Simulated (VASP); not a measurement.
# Pd in VASP: single point with PBE

Aim: the single point of Pd with PBE.

All numbers are computed with VASP 6.6.1; they aren't measurements. Logs are shortened: lines on timing, memory, paths and dates and some standing lists are left out, and cuts for length are marked.

## Step 1: The cell of the first run

The cell holds a sublattice, 4 atoms: a = 4.866 Å, b = 4.866 Å, c = 4.866 Å, α = 90.00°, β = 90.00°, γ = 90.00°.

## Step 2: Single point, PBE

INCAR

```
SYSTEM = Pd
PREC     = Accurate       ! precision mode
ENCUT    = 400            ! plane-wave cutoff, eV
EDIFF    = 1E-6           ! SCF threshold, eV
ISMEAR   = 0              ! smearing method
SIGMA    = 0.1            ! smearing width, eV
LREAL    = .False.        ! projectors in reciprocal space
LASPH    = .True.         ! aspherical terms in the spheres
NELM     = 120            ! most SCF steps
ALGO     = Normal         ! electronic algorithm
ISIF     = 2              ! what is computed and relaxed
LWAVE    = .False.        ! write WAVECAR
LCHARG   = .False.        ! write CHGCAR
GGA      = PE             ! functional
NBANDS   = 28             ! bands
GGA_COMPAT= .False.
```

KPOINTS

```
Automatic mesh
0
Gamma
  8 8 8
  0 0 0
```

POSCAR

```
Pd
1.0
    4.8657922000      0.0000000000      0.0000000000
    0.0000000000      4.8657922000      0.0000000000
    0.0000000000      0.0000000000      4.8657922000
Pd
4
Direct
    0.1482295200      0.1482295200      0.1482295200
    0.3517704800      0.8517704800      0.6482295200
    0.6482295200      0.3517704800      0.8517704800
    0.8517704800      0.6482295200      0.3517704800
```

Potentials or basis: VASP PAW PBE potentials, release 64 (Pd).

Launch:

```
$ cat potpaw_PBE.64/Pd/POTCAR > POTCAR
$ mpirun -np 1 vasp_std > vasp.out
```

OUTCAR:

```text
SYSTEM = Pd
   PREC = Accurate
   ENCUT = 400
   EDIFF = 1E-6
   ISMEAR = 0
   LREAL = .False.
   LASPH = .True.
   NELM = 120
   ISIF = 2
   GGA = PE

 ion  position               nearest neighbor table
   1  0.148  0.148  0.148-   2 3.00   3 3.00   4 3.00   2 3.00   4 3.00   3 3.00
   2  0.352  0.852  0.648-   1 3.00   3 3.00   4 3.00   1 3.00   3 3.00   4 3.00
   3  0.648  0.352  0.852-   1 3.00   2 3.00   4 3.00   4 3.00   2 3.00   1 3.00
   4  0.852  0.648  0.352-   1 3.00   2 3.00   3 3.00   3 3.00   1 3.00   2 3.00

  LATTYP: Found a simple cubic cell.
 ALAT       =     4.8657922000

  Lattice vectors:

 A1 = (   4.8657922000,   0.0000000000,   0.0000000000)
 A2 = (   0.0000000000,   4.8657922000,   0.0000000000)
 A3 = (   0.0000000000,   0.0000000000,   4.8657922000)

Analysis of symmetry for initial positions (statically):
=====================================================================
 Subroutine PRICEL returns:
 Original cell was already a primitive cell.

 Routine SETGRP: Setting up the symmetry group for a
 simple cubic supercell.

 Subroutine GETGRP returns: Found 12 space group operations
 (whereof  3 operations were pure point group operations)
 out of a pool of 48 trial point group operations.

The static configuration has the point symmetry C_3 .
 The point group associated with its full space group is T   .

Analysis of symmetry for dynamics (positions and initial velocities):
=====================================================================
 Subroutine PRICEL returns:
 Original cell was already a primitive cell.

 Routine SETGRP: Setting up the symmetry group for a
 simple cubic supercell.

 Subroutine GETGRP returns: Found 12 space group operations
 (whereof  3 operations were pure point group operations)
 out of a pool of 48 trial point group operations.

The dynamic configuration has the point symmetry C_3 .
 The point group associated with its full space group is T   .

 Subroutine INISYM returns: Found 12 space group operations
 (whereof  3 operations are pure point group operations),
 and found     1 'primitive' translations

----------------------------------------------------------------------------------------

                                     Primitive cell

  volume of cell :     115.2022

  direct lattice vectors                    reciprocal lattice vectors
     4.865792200  0.000000000  0.000000000     0.205516380  0.000000000  0.000000000
     0.000000000  4.865792200  0.000000000     0.000000000  0.205516380  0.000000000
     0.000000000  0.000000000  4.865792200     0.000000000  0.000000000  0.205516380

  length of vectors
     4.865792200  4.865792200  4.865792200     0.205516380  0.205516380  0.205516380

  position of ions in fractional coordinates (direct lattice)
     0.148229520  0.148229520  0.148229520
     0.351770480  0.851770480  0.648229520
     0.648229520  0.351770480  0.851770480
     0.851770480  0.648229520  0.351770480

  ion indices of the primitive-cell ions
   primitive index   ion index
                 1           1
                 2           2
                 3           3
                 4           4

----------------------------------------------------------------------------------------

 KPOINTS: Automatic mesh

Automatic generation of k-mesh.
 Grid dimensions read from file:
 generate k-points for:    8    8    8

 Generating k-lattice:

  Cartesian coordinates                     Fractional coordinates (reciprocal lattice)
     0.025689548  0.000000000  0.000000000     0.125000000  0.000000000  0.000000000
     0.000000000  0.025689548  0.000000000     0.000000000  0.125000000  0.000000000
     0.000000000  0.000000000  0.025689548     0.000000000  0.000000000  0.125000000

  Length of vectors
     0.025689548  0.025689548  0.025689548

  Shift w.r.t. Gamma in fractional coordinates (k-lattice)
     0.000000000  0.000000000  0.000000000

 Subroutine IBZKPT returns following result:
 ===========================================

 Found     45 irreducible k-points:

 Following reciprocal coordinates:
            Coordinates               Weight
  0.000000  0.000000  0.000000      1.000000
  0.125000  0.000000  0.000000      6.000000
  0.250000  0.000000  0.000000      6.000000
  0.375000  0.000000  0.000000      6.000000
  0.500000  0.000000  0.000000      3.000000
  0.125000  0.125000  0.000000     12.000000
[... 16 lines left out ...]
  0.250000  0.125000  0.125000     24.000000
  0.375000  0.125000  0.125000     24.000000
 [... further k-points ...]
   k-points           NKPTS =     45   k-points in BZ     NKDIM =     45   number of bands    NBANDS=     28
   number of dos      NEDOS =    301   number of ions     NIONS =      4
   total plane-waves  NPLWV =  32768
   dimension x,y,z NGX =    32 NGY =   32 NGZ =   32
   dimension x,y,z NGXF=    64 NGYF=   64 NGZF=   64
   ions per type =               4
   NGX,Y,Z   is equivalent  to a cutoff of  10.93, 10.93, 10.93 a.u.
   NGXF,Y,Z  is equivalent  to a cutoff of  21.87, 21.87, 21.87 a.u.
 SYSTEM =  Pd
   PREC   = accura    normal or accurate (medium, high low for compatibility)
   ISTART =      0    job   : 0-new  1-cont  2-samecut
   ICHARG =      2    charge: 1-file 2-atom 10-const
   ISPIN  =      1    spin polarized calculation?
   LNONCOLLINEAR =      F non collinear calculations
   LSORBIT =      F    spin-orbit coupling
   LASPH  =      T    aspherical Exc in radial PAW
   ENCUT  =  400.0 eV  29.40 Ry    5.42 a.u.   7.93  7.93  7.93*2*pi/ulx,y,z
   NELM   =    120;   NELMIN=  2; NELMDL= -5     # of ELM steps
   EDIFF  = 0.1E-05   stopping-criterion for ELM
   LREAL  =      F    real-space projection
   EDIFFG = 0.1E-04   stopping-criterion for IOM
   NSW    =      0    number of steps for IOM
   IBRION =     -1    ionic relax: 0-MD 1-quasi-New 2-CG
   NFREE  =      0    steps in history (QN), initial steepest desc. (CG)
   ISIF   =      2    stress and relaxation
   ISYM   =      2    0-nonsym 1-usesym 2-fastsym
   POTIM  = 0.5000    time-step for ionic-motion
   TEBEG  =    0.0;   TEEND  =   0.0 temperature during run
   PSTRESS=    0.0 pullay stress
   NELECT =      40.0000    total number of electrons
   NUPDOWN=      -1.0000    fix difference up-down
   EMIN   =  10.00;   EMAX   =-10.00  energy-range for DOS
   EFERMI =   0.00;   METHOD = LEGACY
   ISMEAR =     0;   SIGMA  =   0.10  broadening in eV -4-tet -1-fermi 0-gaus
   EFERMI_NEDOS =   21; number of points for ismear=-14 and -15
   IALGO  =     38    algorithm
   IMIX   =      4    mixing-type and parameters
     AMIX     =   0.40;   BMIX     =  1.00
     AMIX_MAG =   1.60;   BMIX_MAG =  1.00
  volume/ion in A,a.u.               =      28.80       194.36
  Fermi-wavevector in a.u.,A,eV,Ry     =   1.150645  2.174403 18.013888  1.323983
  Thomas-Fermi vector in A             =   2.287307
   LORBIT       =      0    0 simple, 1 ext, 2 COOP (PROOUT), +10 PAW based schemes
   GGA     = PE    functional components
   LHFCALC =     F    Hartree Fock is set to
   AEXX    =    0.0000 exact exchange contribution
   IVDW    =     0    specifies the selected vdW correction
   LEPSILON=     F    determine dielectric tensor
   LRPA    =     F    only Hartree local field effects (RPA)
 non-spin polarized calculation
 Gauss-broadening in eV      SIGMA  =   0.10
  energy-cutoff  :      400.00
  volume of cell :      115.20
 maximum number of plane-waves:      2176
   NGX = 15   NGY = 15   NGZ = 15

 number of electron      40.0000046 magnetization

 Free energy of the ion-electron system (eV)
  ---------------------------------------------------
  ext. energy  EPLUGINS =         0.00000000
  ---------------------------------------------------
  free energy    TOTEN  =       -15.70942093 eV

  energy without entropy =      -15.67029778  energy(sigma->0) =      -15.68985936

 E-fermi :   2.1516     XC(G=0):  -9.2525

 val. band max:        2.1482218194   @ k =   0.1250   0.1250   0.1250
 cond. band min:       2.1807987683   @ k =   0.2500   0.1250   0.0000
 fundamental gap:      0.0325769489
 Fermi energy:         2.1516154154

 k-point     1 :       0.0000    0.0000    0.0000
  band No.  band energies     occupation
      1      -1.2886      2.00000
      2       0.0933      2.00000
      3       0.0933      2.00000
      4       0.0933      2.00000
      5       0.3352      2.00000
      6       0.3352      2.00000
[... 20 lines left out ...]
     27       7.7720      0.00000
     28      13.3728      0.00000

 k-point     2 :       0.1250    0.0000    0.0000
  band No.  band energies     occupation
      1      -1.1851      2.00000
      2       0.0585      2.00000
      3       0.0859      2.00000
      4       0.1125      2.00000
      5       0.2905      2.00000
      6       0.3200      2.00000
[... 20 lines left out ...]
     27       9.0181      0.00000
     28      11.8935      0.00000

 k-point     3 :       0.2500    0.0000    0.0000
  band No.  band energies     occupation
      1      -0.8878      2.00000
      2       0.0224      2.00000
      3       0.0773      2.00000
      4       0.1576      2.00000
      5       0.2274      2.00000
      6       0.2652      2.00000
[... 20 lines left out ...]
     27       9.9469      0.00000
     28      10.9266      0.00000

 k-point     4 :       0.3750    0.0000    0.0000
  band No.  band energies     occupation
      1      -0.4603      2.00000
      2      -0.0191      2.00000
      3       0.1164      2.00000
      4       0.1717      2.00000
      5       0.2083      2.00000
      6       0.2480      2.00000
[... 578 lines left out ...]
     27       9.5556      0.00000
     28      10.5241      0.00000

 k-point    23 :       0.2500    0.1250    0.1250
  band No.  band energies     occupation
      1      -0.7152      2.00000
      2      -0.0167      2.00000
      3       0.0348      2.00000
      4       0.1654      2.00000
      5       0.1932      2.00000
      6       0.4413      2.00000
[... 20 lines left out ...]
     27       9.6009      0.00000
     28      10.6841      0.00000

 k-point    24 :       0.3750    0.1250    0.1250
  band No.  band energies     occupation
      1      -0.3438      2.00000
      2      -0.0172      2.00000
      3       0.0191      2.00000
      4       0.1353      2.00000
      5       0.2371      2.00000
      6       0.3813      2.00000
[... 20 lines left out ...]
     27       9.6342      0.00000
     28      10.5315      0.00000

 [... further k-points ...]

------------------------ aborting loop because EDIFF is reached ----------------------------------------

  FORCE on cell =-STRESS in cart. coord.  units (eV):
  Direction    XX          YY          ZZ          XY          YZ          ZX
  --------------------------------------------------------------------------------------
  -------------------------------------------------------------------------------------
  Total      -10.5157102    -10.5157102    -10.5157102      0.0000000      0.0000000      0.0000000
  in kB     -146.2475219   -146.2475219   -146.2475219      0.0000000      0.0000000      0.0000000
  external PRESSURE =    -146.2475219 kB  Pullay stress =       0.0000000 kB

 VOLUME and BASIS-vectors are now :
 -----------------------------------------------------------------------------
  energy-cutoff  :      400.00
  volume of cell :      115.20
      direct lattice vectors                 reciprocal lattice vectors
     4.865792200  0.000000000  0.000000000     0.205516380  0.000000000  0.000000000
     0.000000000  4.865792200  0.000000000     0.000000000  0.205516380  0.000000000
     0.000000000  0.000000000  4.865792200     0.000000000  0.000000000  0.205516380

 POSITION                                       TOTAL-FORCE (eV/Angst)
 -----------------------------------------------------------------------------------
      0.72125      0.72125      0.72125        -0.106027     -0.106027     -0.106027
      1.71164      4.14454      3.15415         0.106027      0.106027     -0.106027
      3.15415      1.71164      4.14454        -0.106027      0.106027      0.106027
      4.14454      3.15415      1.71164         0.106027     -0.106027      0.106027
 -----------------------------------------------------------------------------------
    total drift:                               -0.000000     -0.000000      0.000000

  FREE ENERGIE OF THE ION-ELECTRON SYSTEM (eV)
  ---------------------------------------------------
  free  energy   TOTEN  =       -15.7094209344 eV

  energy  without entropy=      -15.6702977825  energy(sigma->0) =      -15.68985936
```

Wall time 44 s (1 thread of AMD EPYC 7R13 (Zen 3), shared host); peak memory 0.19 GiB.

What came out:

| Property | Result |
| --- | --- |
| Free energy | -15.7094 eV |
| Pressure | -14.6 GPa |
| Largest force | 0.184 eV/Å |
| Band gap on the k mesh | zero (bands 20 and 21 overlap by 0.04 eV) |

Forces on the atoms (eV/Å):
```
Pd  -0.106 -0.106 -0.106
Pd   0.106  0.106 -0.106
Pd  -0.106  0.106  0.106
Pd   0.106 -0.106  0.106
```

The gap in the log of VASP goes by the Fermi energy; the results here count the filled bands.